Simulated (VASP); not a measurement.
# GaN (Cm) in VASP: single point with PBE

Aim: the single point of GaN with PBE.

Program: VASP 6.6.1. These are calculated values, not measurements. Logs are shortened: lines on timing, memory, paths and dates and some standing lists are left out, and cuts for length are marked.

### Step 1. The cell of the first run

Symmetry: Cm, No. 8, monoclinic system. The conventional cell has a = 5.571 Å, b = 3.216 Å, c = 7.933 Å, α = 90.00°, β = 96.72°, γ = 90.00°. Within 2.6 Å of Ga (site symmetry m) lie 4 N at 1.97 Å. Ga (site symmetry m) has 4 N at 1.97 Å within 2.6 Å. Within 2.6 Å of Ga (site symmetry m) lie 4 N at 1.97 to 2.18 Å. Within 2.6 Å of N (site symmetry m) lie 4 Ga at 1.97 to 2.18 Å. Within 2.6 Å of N (site symmetry m) lie 4 Ga at 1.97 Å. N (site symmetry m) has 4 Ga at 1.97 Å within 2.6 Å.

### Step 2. Single point, PBE (layers slid over each other)

INCAR reads:

```
ALGO = Normal
EDIFF = 1E-6
ENCUT = 520
GGA = PE
ISIF = 2
ISMEAR = 0
ISYM = 0
LASPH = True
LCHARG = False
LREAL = False
LWAVE = False
NBANDS = 36
NELM = 100
PREC = Accurate
SIGMA = 0.05
```

KPOINTS reads:

```
k-points
0
Gamma
  10 10 4
```

POSCAR reads:

```
GaN
1.0
    2.2742384928     -2.2742384928      0.0000000000
    2.2742384928      0.0000000000     -2.2742384928
    7.2017552271      3.7903974879      2.6532782415
Ga N
3 3
Direct
    0.7361000000     -0.6597500000      0.7917000000
    0.1805444444     -0.0486388889      0.4583666667
    0.6249888889      0.5624722222      0.1250333333
    0.3749888889     -0.0625277778      0.8750333333
    0.8194333333     -0.4514166667      0.5417000000
    0.2638777778      0.1596944444      0.2083666667
```

Potentials or basis: VASP PAW PBE potentials, release 64 (Ga_d, N).

Command:

```sh
> cat potpaw_PBE.64/Ga_d/POTCAR potpaw_PBE.64/N/POTCAR > POTCAR
> mpirun -np 1 vasp_std > vasp.out
```

OUTCAR:

```text
EDIFF = 1E-6
   ENCUT = 520
   GGA = PE
   ISIF = 2
   ISMEAR = 0
   ISYM = 0
   LASPH = True
   LREAL = False
   NELM = 100
   PREC = Accurate

 ion  position               nearest neighbor table
   1  0.736  0.340  0.792-   4 1.97   4 1.97   5 1.97   4 1.97
   2  0.181  0.951  0.458-   5 1.97   5 1.97   6 1.97   5 1.97
   3  0.625  0.562  0.125-   6 1.97   6 1.97   6 1.97   4 2.18
   4  0.375  0.937  0.875-   1 1.97   1 1.97   1 1.97   3 2.18
   5  0.819  0.549  0.542-   2 1.97   2 1.97   1 1.97   2 1.97
   6  0.264  0.160  0.208-   2 1.97   3 1.97   3 1.97   3 1.97

IMPORTANT INFORMATION: All symmetrisations will be switched off!
NOSYMM: (Re-)initialisation of all symmetry stuff for point group C_1.

----------------------------------------------------------------------------------------

                                     Primitive cell

  volume of cell :      70.5764

  direct lattice vectors                    reciprocal lattice vectors
     2.274238493 -2.274238493  0.000000000     0.122141006 -0.317566616  0.122141006
     2.274238493  0.000000000 -2.274238493     0.085498704  0.085498704 -0.354208918
     7.201755227  3.790397488  2.653278241     0.073284604  0.073284604  0.073284604

  length of vectors
     3.216258921  3.216258921  8.559922715     0.361504366  0.374277991  0.126932657

  position of ions in fractional coordinates (direct lattice)
     0.736100000  0.340250000  0.791700000
     0.180544444  0.951361111  0.458366667
     0.624988889  0.562472222  0.125033333
     0.374988889  0.937472222  0.875033333
     0.819433333  0.548583333  0.541700000
     0.263877778  0.159694444  0.208366667

  ion indices of the primitive-cell ions
   primitive index   ion index
                 1           1
                 2           2
                 3           3
                 4           4
                 5           5
                 6           6

----------------------------------------------------------------------------------------

 KPOINTS: k-points

Automatic generation of k-mesh.
 Grid dimensions read from file:
 generate k-points for:   10   10    4

 Generating k-lattice:

[... 80 lines left out ...]
   LASPH  =      T    aspherical Exc in radial PAW
   ENCUT  =  520.0 eV  38.22 Ry    6.18 a.u.   5.98  5.98 15.92*2*pi/ulx,y,z
   NELM   =    100;   NELMIN=  2; NELMDL= -5     # of ELM steps
   EDIFF  = 0.1E-05   stopping-criterion for ELM
   LREAL  =      F    real-space projection
   EDIFFG = 0.1E-04   stopping-criterion for IOM
   NSW    =      0    number of steps for IOM
   IBRION =     -1    ionic relax: 0-MD 1-quasi-New 2-CG
   NFREE  =      0    steps in history (QN), initial steepest desc. (CG)
   ISIF   =      2    stress and relaxation
   ISYM   =      0    0-nonsym 1-usesym 2-fastsym
   POTIM  = 0.5000    time-step for ionic-motion
   TEBEG  =    0.0;   TEEND  =   0.0 temperature during run
   PSTRESS=    0.0 pullay stress
   NELECT =      54.0000    total number of electrons
   NUPDOWN=      -1.0000    fix difference up-down
   EMIN   =  10.00;   EMAX   =-10.00  energy-range for DOS
   EFERMI =   0.00;   METHOD = LEGACY
   ISMEAR =     0;   SIGMA  =   0.05  broadening in eV -4-tet -1-fermi 0-gaus
   EFERMI_NEDOS =   21; number of points for ismear=-14 and -15
   IALGO  =     38    algorithm
   IMIX   =      4    mixing-type and parameters
     AMIX     =   0.40;   BMIX     =  1.00
     AMIX_MAG =   1.60;   BMIX_MAG =  1.00
  volume/ion in A,a.u.               =      11.76        79.38
  Fermi-wavevector in a.u.,A,eV,Ry     =   1.497337  2.829557 30.504523  2.242019
  Thomas-Fermi vector in A             =   2.609238
   LORBIT       =      0    0 simple, 1 ext, 2 COOP (PROOUT), +10 PAW based schemes
   GGA     = PE    functional components
   LHFCALC =     F    Hartree Fock is set to
   AEXX    =    0.0000 exact exchange contribution
   IVDW    =     0    specifies the selected vdW correction
   LEPSILON=     F    determine dielectric tensor
   LRPA    =     F    only Hartree local field effects (RPA)
 non-spin polarized calculation
 Gauss-broadening in eV      SIGMA  =   0.05
  energy-cutoff  :      520.00
  volume of cell :       70.58
 maximum number of plane-waves:      1926
   NGX = 11   NGY = 11   NGZ = 31

 number of electron      54.0000006 magnetization

 Free energy of the ion-electron system (eV)
  ---------------------------------------------------
  ext. energy  EPLUGINS =         0.00000000
  ---------------------------------------------------
  free energy    TOTEN  =       -35.85388137 eV

  energy without entropy =      -35.85388137  energy(sigma->0) =      -35.85388137

 E-fermi :   5.4305     XC(G=0): -11.5597

 val. band max:        5.2148349858   @ k =   0.0000   0.0000   0.0000
 cond. band min:       6.3274505589   @ k =   0.0000   0.0000   0.0000
 fundamental gap:      1.1126155730
 Fermi energy:         5.4304523738

 k-point     1 :       0.0000    0.0000    0.0000
  band No.  band energies     occupation
      1     -10.7135      2.00000
      2     -10.0786      2.00000
      3      -9.7699      2.00000
      4      -8.7003      2.00000
      5      -8.6420      2.00000
      6      -8.5646      2.00000
[... 925 lines left out ...]
     35      14.7320      0.00000
     36      15.2970      0.00000

 [... further k-points ...]

------------------------ aborting loop because EDIFF is reached ----------------------------------------

  FORCE on cell =-STRESS in cart. coord.  units (eV):
  Direction    XX          YY          ZZ          XY          YZ          ZX
  --------------------------------------------------------------------------------------
  -------------------------------------------------------------------------------------
  Total       -1.1830145      0.3703372     -1.1828912      1.3934223      1.3933646     -2.0473190
  in kB      -26.8560023      8.4071474    -26.8532039     31.6325404     31.6312300    -46.4768651
  external PRESSURE =     -15.1006862 kB  Pullay stress =       0.0000000 kB

 VOLUME and BASIS-vectors are now :
 -----------------------------------------------------------------------------
  energy-cutoff  :      520.00
  volume of cell :       70.58
      direct lattice vectors                 reciprocal lattice vectors
     2.274238493 -2.274238493  0.000000000     0.122141006 -0.317566616  0.122141006
     2.274238493  0.000000000 -2.274238493     0.085498704  0.085498704 -0.354208918
     7.201755227  3.790397488  2.653278241     0.073284604  0.073284604  0.073284604

 POSITION                                       TOTAL-FORCE (eV/Angst)
 -----------------------------------------------------------------------------------
      8.14951      1.32679      1.32679        -0.104867      0.153641     -0.105339
      5.87527      1.32679     -0.94745         0.124495      0.159759      0.124944
      3.60103     -0.94745     -0.94745        -0.660196      0.533493     -0.660182
      9.28663      2.46391      0.18967         0.805757     -0.616028      0.805782
      7.01239      0.18967      0.18967        -0.098975     -0.197156     -0.099121
      2.46391      0.18967      0.18967        -0.066213     -0.033710     -0.066085
 -----------------------------------------------------------------------------------
    total drift:                               -0.000372     -0.000019     -0.000390

  FREE ENERGIE OF THE ION-ELECTRON SYSTEM (eV)
  ---------------------------------------------------
  free  energy   TOTEN  =       -35.8538813690 eV

  energy  without entropy=      -35.8538813690  energy(sigma->0) =      -35.85388137
```

stdout:

```text
POSCAR found type information on POSCAR GaN
 POSCAR found :  2 types and       6 ions
 scaLAPACK will be used
 LDA part: xc-table for (Slater+PW92), standard interpolation
 -----------------------------------------------------------------------------
|                                                                             |
|           W    W    AA    RRRRR   N    N  II  N    N   GGGG   !!!           |
|           W    W   A  A   R    R  NN   N  II  NN   N  G    G  !!!           |
|           W    W  A    A  R    R  N N  N  II  N N  N  G       !!!           |
|           W WW W  AAAAAA  RRRRR   N  N N  II  N  N N  G  GGG   !            |
|           WW  WW  A    A  R   R   N   NN  II  N   NN  G    G                |
|           W    W  A    A  R    R  N    N  II  N    N   GGGG   !!!           |
|                                                                             |
|     Your reciprocal lattice and k-lattice belong to different lattice       |
|     classes:                                                                |
|                                                                             |
|        The reciprocal lattice is base-centered monoclinic,                  |
|        whereas your k-lattice is triclinic.                                 |
|                                                                             |
|     Results are often still useful ...                                      |
|                                                                             |
 -----------------------------------------------------------------------------

 POSCAR, INCAR and KPOINTS ok, starting setup
 FFT: planning ... GRIDC
 FFT: planning ... GRID_SOFT
 FFT: planning ... GRID
 WAVECAR not read
 entering main loop
```

It took 7 min on 1 thread of Intel Xeon 8259CL, shared host; peak memory 0.47 GiB.

Results:

| Quantity | Value |
| --- | --- |
| Free energy | -35.8539 eV |
| Pressure | -1.5 GPa |
| Largest force | 1.295 eV/Å |
| Band gap on the k mesh | 1.11 eV |

Forces on the atoms (eV/Å):
```
Ga  -0.105  0.154 -0.105
Ga   0.124  0.160  0.125
Ga  -0.660  0.533 -0.660
N    0.806 -0.616  0.806
N   -0.099 -0.197 -0.099
N   -0.066 -0.034 -0.066
```

Levels at points of the mesh, in eV from the valence-band top:
| k point | band 25 | band 26 | band 27 | band 28 | band 29 | band 30 |
| --- | --- | --- | --- | --- | --- | --- |
| (0.00, 0.00, 0.00) | -0.40 | -0.12 | 0.00 | 1.11 | 3.95 | 4.01 |
| (0.50, 0.00, 0.00) | -1.70 | -1.52 | -1.49 | 2.46 | 4.89 | 5.31 |
| (0.00, 0.50, 0.00) | -2.09 | -1.53 | -0.95 | 3.25 | 4.24 | 4.41 |
| (0.50, 0.50, 0.00) | -2.09 | -1.53 | -0.95 | 3.25 | 4.24 | 4.41 |
| (0.00, 0.00, 0.50) | -0.53 | -0.29 | -0.27 | 2.70 | 2.96 | 4.17 |
| (0.50, 0.00, 0.50) | -2.32 | -1.12 | -0.65 | 3.56 | 3.98 | 4.79 |
| (0.00, 0.50, 0.50) | -2.28 | -1.55 | -1.40 | 3.28 | 4.13 | 5.16 |
| (0.50, 0.50, 0.50) | -2.28 | -1.55 | -1.40 | 3.28 | 4.13 | 5.16 |

Caveat: the cell differs from its parent crystal (layers slid over each other); forces of over 1 eV/Å act on the atoms, so gaps and moduli don't describe the material at rest.
